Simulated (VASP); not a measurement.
# Be (P6_3/mmc) in VASP: single point with PBEsol

Aim: the single point of Be with PBEsol.

Everything below comes from runs of VASP 6.6.1. Logs are shortened: lines on timing, memory, paths and dates and some standing lists are left out, and cuts for length are marked.

### 1 The cell of the first run

The structure is hexagonal, space group P6_3/mmc (No. 194). Conventional cell: a = 2.260 Å, b = 2.260 Å, c = 3.544 Å, α = 90.00°, β = 90.00°, γ = 120.00°. Be (site symmetry -6m2) has 12 Be at 2.20 to 2.26 Å within 2.9 Å.

### 2 Single point, PBEsol

Input file INCAR:

```
PREC     = Accurate       # precision mode
ENCUT    = 600            # plane-wave cutoff, eV
EDIFF    = 1E-6           # SCF threshold, eV
ISMEAR   = -1             # smearing method
SIGMA    = 0.05           # smearing width, eV
LREAL    = F              # projectors in reciprocal space
LASPH    = T              # aspherical terms in the spheres
NELM     = 120            # most SCF steps
ALGO     = Normal         # electronic algorithm
ISIF     = 2              # what is computed and relaxed
LWAVE    = F              # write WAVECAR
LCHARG   = F              # write CHGCAR
GGA      = PS             # functional
NBANDS   = 9              # bands
GGA_COMPAT= F
```

Input file KPOINTS:

```
Automatic mesh
0
Gamma
  9 9 5
```

Input file POSCAR:

```
Be
1.0
    2.2596103708      0.0000000000      0.0000000000
   -1.1298051854      1.9568799838      0.0000000000
    0.0000000000      0.0000000000      3.5439089813
Be
2
Direct
    0.3333333333      0.6666666667      0.2500000000
    0.6666666667      0.3333333333      0.7500000000
```

Potentials or basis: VASP PAW PBE potentials, release 64 (Be).

The run is started by

```console
cat potpaw_PBE.64/Be/POTCAR > POTCAR
mpirun -np 1 vasp_std > vasp.out
```

OUTCAR:

```text
PREC = Accurate
   ENCUT = 600
   EDIFF = 1E-6
   ISMEAR = -1
   LREAL = F
   LASPH = T
   NELM = 120
   ISIF = 2
   GGA = PS

 ion  position               nearest neighbor table
   1  0.333  0.667  0.250-   2 2.20   2 2.20   2 2.20   2 2.20   2 2.20   2 2.20
   2  0.667  0.333  0.750-   1 2.20   1 2.20   1 2.20   1 2.20   1 2.20   1 2.20

  LATTYP: Found a hexagonal cell.
 ALAT       =     2.2596103708
 C/A-ratio  =     1.5683717101

  Lattice vectors:

 A1 = (   2.2596103708,   0.0000000000,   0.0000000000)
 A2 = (  -1.1298051854,   1.9568799838,   0.0000000000)
 A3 = (   0.0000000000,   0.0000000000,   3.5439089813)

Analysis of symmetry for initial positions (statically):
=====================================================================
 Subroutine PRICEL returns:
 Original cell was already a primitive cell.

 Routine SETGRP: Setting up the symmetry group for a
 hexagonal supercell.

 Subroutine GETGRP returns: Found 24 space group operations
 (whereof 12 operations were pure point group operations)
 out of a pool of 24 trial point group operations.

The static configuration has the point symmetry D_3d.
 The point group associated with its full space group is D_6h.

Analysis of symmetry for dynamics (positions and initial velocities):
=====================================================================
 Subroutine PRICEL returns:
 Original cell was already a primitive cell.

 Routine SETGRP: Setting up the symmetry group for a
 hexagonal supercell.

 Subroutine GETGRP returns: Found 24 space group operations
 (whereof 12 operations were pure point group operations)
 out of a pool of 24 trial point group operations.

The dynamic configuration has the point symmetry D_3d.
 The point group associated with its full space group is D_6h.

 Subroutine INISYM returns: Found 24 space group operations
 (whereof 12 operations are pure point group operations),
 and found     1 'primitive' translations

----------------------------------------------------------------------------------------

                                     Primitive cell

  volume of cell :      15.6704

  direct lattice vectors                    reciprocal lattice vectors
     2.259610371  0.000000000  0.000000000     0.442554173  0.255508771  0.000000000
    -1.129805185  1.956879984  0.000000000     0.000000000  0.511017542  0.000000000
     0.000000000  0.000000000  3.543908981     0.000000000  0.000000000  0.282174290

  length of vectors
     2.259610371  2.259610371  3.543908981     0.511017542  0.511017542  0.282174290

  position of ions in fractional coordinates (direct lattice)
     0.333333333  0.666666667  0.250000000
     0.666666667  0.333333333  0.750000000

  ion indices of the primitive-cell ions
   primitive index   ion index
                 1           1
                 2           2

----------------------------------------------------------------------------------------

 KPOINTS: Automatic mesh

Automatic generation of k-mesh.
 Grid dimensions read from file:
 generate k-points for:    9    9    5

 Generating k-lattice:

  Cartesian coordinates                     Fractional coordinates (reciprocal lattice)
     0.049172686  0.028389863  0.000000000     0.111111111  0.000000000  0.000000000
     0.000000000  0.056779727  0.000000000     0.000000000  0.111111111  0.000000000
     0.000000000  0.000000000  0.056434858     0.000000000  0.000000000  0.200000000

  Length of vectors
     0.056779727  0.056779727  0.056434858

  Shift w.r.t. Gamma in fractional coordinates (k-lattice)
     0.000000000  0.000000000  0.000000000

 Subroutine IBZKPT returns following result:
 ===========================================

 Found     36 irreducible k-points:

 Following reciprocal coordinates:
            Coordinates               Weight
  0.000000  0.000000  0.000000      1.000000
  0.111111 -0.000000  0.000000      6.000000
  0.222222  0.000000  0.000000      6.000000
  0.333333 -0.000000  0.000000      6.000000
  0.444444  0.000000  0.000000      6.000000
  0.111111  0.111111  0.000000      6.000000
[... 16 lines left out ...]
  0.333333  0.222222  0.200000     24.000000
  0.333333  0.333333  0.200000      4.000000
 [... further k-points ...]
   k-points           NKPTS =     36   k-points in BZ     NKDIM =     36   number of bands    NBANDS=      9
   number of dos      NEDOS =    301   number of ions     NIONS =      2
   total plane-waves  NPLWV =   9072
   dimension x,y,z NGX =    18 NGY =   18 NGZ =   28
   dimension x,y,z NGXF=    36 NGYF=   36 NGZF=   56
   ions per type =               2
   NGX,Y,Z   is equivalent  to a cutoff of  13.24, 13.24, 13.13 a.u.
   NGXF,Y,Z  is equivalent  to a cutoff of  26.49, 26.49, 26.27 a.u.
 SYSTEM =  unknown system
   PREC   = accura    normal or accurate (medium, high low for compatibility)
   ISTART =      0    job   : 0-new  1-cont  2-samecut
   ICHARG =      2    charge: 1-file 2-atom 10-const
   ISPIN  =      1    spin polarized calculation?
   LNONCOLLINEAR =      F non collinear calculations
   LSORBIT =      F    spin-orbit coupling
   LASPH  =      T    aspherical Exc in radial PAW
   ENCUT  =  600.0 eV  44.10 Ry    6.64 a.u.   4.51  4.51  7.08*2*pi/ulx,y,z
   NELM   =    120;   NELMIN=  2; NELMDL= -5     # of ELM steps
   EDIFF  = 0.1E-05   stopping-criterion for ELM
   LREAL  =      F    real-space projection
   EDIFFG = 0.1E-04   stopping-criterion for IOM
   NSW    =      0    number of steps for IOM
   IBRION =     -1    ionic relax: 0-MD 1-quasi-New 2-CG
   NFREE  =      0    steps in history (QN), initial steepest desc. (CG)
   ISIF   =      2    stress and relaxation
   ISYM   =      2    0-nonsym 1-usesym 2-fastsym
   POTIM  = 0.5000    time-step for ionic-motion
   TEBEG  =    0.0;   TEEND  =   0.0 temperature during run
   PSTRESS=    0.0 pullay stress
   NELECT =       4.0000    total number of electrons
   NUPDOWN=      -1.0000    fix difference up-down
   EMIN   =  10.00;   EMAX   =-10.00  energy-range for DOS
   EFERMI =   0.00;   METHOD = LEGACY
   ISMEAR =    -1;   SIGMA  =   0.05  broadening in eV -4-tet -1-fermi 0-gaus
   EFERMI_NEDOS =   21; number of points for ismear=-14 and -15
   IALGO  =     38    algorithm
   IMIX   =      4    mixing-type and parameters
     AMIX     =   0.40;   BMIX     =  1.00
     AMIX_MAG =   1.60;   BMIX_MAG =  1.00
  volume/ion in A,a.u.               =       7.84        52.87
  Fermi-wavevector in a.u.,A,eV,Ry     =   1.038488  1.962457 14.673297  1.078457
  Thomas-Fermi vector in A             =   2.172974
   LORBIT       =      0    0 simple, 1 ext, 2 COOP (PROOUT), +10 PAW based schemes
   GGA     = PS    functional components
   LHFCALC =     F    Hartree Fock is set to
   AEXX    =    0.0000 exact exchange contribution
   IVDW    =     0    specifies the selected vdW correction
   LEPSILON=     F    determine dielectric tensor
   LRPA    =     F    only Hartree local field effects (RPA)
 non-spin polarized calculation
  energy-cutoff  :      600.00
  volume of cell :       15.67
 maximum number of plane-waves:       540
 NGX is ok and might be reduce to    18

 number of electron       4.0000000 magnetization

 Free energy of the ion-electron system (eV)
  ---------------------------------------------------
  ext. energy  EPLUGINS =         0.00000000
  ---------------------------------------------------
  free energy    TOTEN  =        -8.00785209 eV

  energy without entropy =       -8.00639889  energy(sigma->0) =       -8.00712549

 E-fermi :   6.7648     XC(G=0): -10.6377

 val. band max:        6.5989689164   @ k =   0.3333   0.1111   0.0000
 cond. band min:       6.7843455819   @ k =   0.3333  -0.0000   0.0000
 fundamental gap:      0.1853766655
 Fermi energy:         6.7648344917

 k-point     1 :       0.0000    0.0000    0.0000
  band No.  band energies     occupation
      1      -4.3038      2.00000
      2       2.6342      2.00000
      3       8.3151      0.00000
      4      23.1138      0.00000
      5      23.1138      0.00000
      6      25.9998      0.00000
      7      25.9998      0.00000
      8      28.2593      0.00000
      9      34.2846      0.00000

 k-point     2 :       0.1111   -0.0000    0.0000
  band No.  band energies     occupation
      1      -3.9494      2.00000
      2       3.1010      2.00000
      3       8.4061      0.00000
      4      20.5667      0.00000
      5      21.4223      0.00000
      6      25.9807      0.00000
      7      26.6200      0.00000
      8      27.4703      0.00000
      9      30.6813      0.00000

 k-point     3 :       0.2222    0.0000    0.0000
  band No.  band energies     occupation
      1      -2.8851      2.00000
      2       4.4949      2.00000
      3       8.5157      0.00000
      4      16.1946      0.00000
      5      19.1361      0.00000
      6      24.2569      0.00000
      7      24.6296      0.00000
      8      26.0311      0.00000
      9      27.2522      0.00000

 k-point     4 :       0.3333   -0.0000    0.0000
  band No.  band energies     occupation
      1      -1.1197      2.00000
      2       6.7843      0.80733
      3       7.5610      0.00000
      4      13.4960      0.00000
      5      17.4585      0.00000
      6      19.3555      0.00000
      7      20.8501      0.00000
      8      24.9396      0.00000
      9      26.8588      0.00000
[... 205 lines left out ...]
 k-point    22 :       0.2222    0.2222    0.2000
  band No.  band energies     occupation
      1       0.3124      2.00000
      2       5.3547      2.00000
      3      10.7837      0.00000
      4      11.2324      0.00000
      5      14.5025      0.00000
      6      18.0793      0.00000
      7      20.6234      0.00000
      8      23.6501      0.00000
      9      26.9622      0.00000

 k-point    23 :       0.3333    0.2222    0.2000
  band No.  band energies     occupation
      1       2.7222      2.00000
      2       5.7717      2.00000
      3       8.5268      0.00000
      4      11.2714      0.00000
      5      13.0518      0.00000
      6      16.0651      0.00000
      7      20.7911      0.00000
      8      22.1993      0.00000
      9      25.0208      0.00000

 k-point    24 :       0.3333    0.3333    0.2000
  band No.  band energies     occupation
      1       5.0081      2.00000
      2       6.0094      2.00000
      3       6.0094      2.00000
      4      11.6476      0.00000
      5      13.6841      0.00000
      6      13.6841      0.00000
      7      21.9918      0.00000
      8      21.9918      0.00000
      9      22.5544      0.00000

 [... further k-points ...]

------------------------ aborting loop because EDIFF is reached ----------------------------------------

  FORCE on cell =-STRESS in cart. coord.  units (eV):
  Direction    XX          YY          ZZ          XY          YZ          ZX
  --------------------------------------------------------------------------------------
  -------------------------------------------------------------------------------------
  Total        0.1161640      0.1161640     -0.1224953      0.0000000     -0.0000000      0.0000000
  in kB       11.8768687     11.8768687    -12.5241926      0.0000000     -0.0000000      0.0000000
  external PRESSURE =       3.7431816 kB  Pullay stress =       0.0000000 kB

 VOLUME and BASIS-vectors are now :
 -----------------------------------------------------------------------------
  energy-cutoff  :      600.00
  volume of cell :       15.67
      direct lattice vectors                 reciprocal lattice vectors
     2.259610371  0.000000000  0.000000000     0.442554173  0.255508771  0.000000000
    -1.129805185  1.956879984  0.000000000     0.000000000  0.511017542  0.000000000
     0.000000000  0.000000000  3.543908981     0.000000000  0.000000000  0.282174290

 POSITION                                       TOTAL-FORCE (eV/Angst)
 -----------------------------------------------------------------------------------
     -0.00000      1.30459      0.88598         0.000000     -0.000000      0.000000
      1.12981      0.65229      2.65793        -0.000000      0.000000      0.000000
 -----------------------------------------------------------------------------------
    total drift:                                0.000000     -0.000000      0.000000

  FREE ENERGIE OF THE ION-ELECTRON SYSTEM (eV)
  ---------------------------------------------------
  free  energy   TOTEN  =        -8.0078520867 eV

  energy  without entropy=       -8.0063988859  energy(sigma->0) =       -8.00712549
```

Run time: 5.4 s. Hardware: 1 thread of Intel Xeon 8481C, shared host; peak memory 0.12 GiB.

Results:

```
Free energy            : -8.0079 eV
Pressure               : 0.4 GPa
Band gap on the k mesh : zero (bands 2 and 3 overlap by 2.13 eV)
```

Stress tensor (GPa, compression positive):
```
 1.19  0.00  0.00
 0.00  1.19  0.00
 0.00  0.00 -1.25
```

Levels at points of the mesh, in eV from the Fermi level:
```tsv
k point	band 1	band 2	band 3	band 4	band 5	band 6	band 7
(0.00, 0.00, 0.00)	-11.07	-4.13	1.55	16.35	16.35	19.23	19.23
```

Caveat: the PAW data sets were made with another functional, which shifts forces and pressure a little.

The gap in the log of VASP goes by the Fermi energy; the results here count the filled bands.